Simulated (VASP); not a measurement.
Set up this calculation in VASP 6.6.1, as the native input.

| Property | Result |
| --- | --- |
| Task | single point |
| Functional | PBE |
| Potentials or basis | VASP PAW PBE potentials, release 64 (Fe) |
| Cutoff | 520 eV |
| k mesh | 27 × 27 × 27 |
| Occupations | fermi-dirac, width 0.0612256 eV |
| Spin | no spin polarisation |
| Dipole correction | no |
| Further INCAR settings | ALGO = Normal; EDIFF = 1e-06; NBANDS = 10 |

The structure of Fe lies in POSCAR:

```
Fe
1.0
    0.0000000000      1.7134671852      1.7134671852
    1.7134671852      0.0000000000      1.7134671852
    1.7134671852      1.7134671852      0.0000000000
Fe
1
Direct
    0.0000000000      0.0000000000      0.0000000000
```

The input as run:

INCAR

```
PREC = Accurate
ENCUT = 520
EDIFF = 1E-6
ISMEAR = -1
SIGMA = 0.06122561905347299
LREAL = F
LASPH = T
NELM = 80
ALGO = Normal
ISIF = 2
LWAVE = F
LCHARG = F
GGA = PE
NBANDS = 10
```

KPOINTS

```
regular mesh
0
Gamma
  27 27 27
```

Potentials or basis: VASP PAW PBE potentials, release 64 (Fe).

The run is started by

```console
$ cat potpaw_PBE.64/Fe/POTCAR > POTCAR
$ mpirun -np 1 vasp_std > vasp.out
```

Results of the run:

| Quantity | Value |
| --- | --- |
| Pressure | 5.2 GPa |
| Band gap on the k mesh | zero (band 4 reaches 8.28 eV, above the bottom of band 5 at 6.17 eV) |

Caveat: the run has no spin polarisation.

Run time: 79 s on 1 thread of Intel Xeon 6975P-C, with other jobs on the host, peak memory 0.17 GiB.
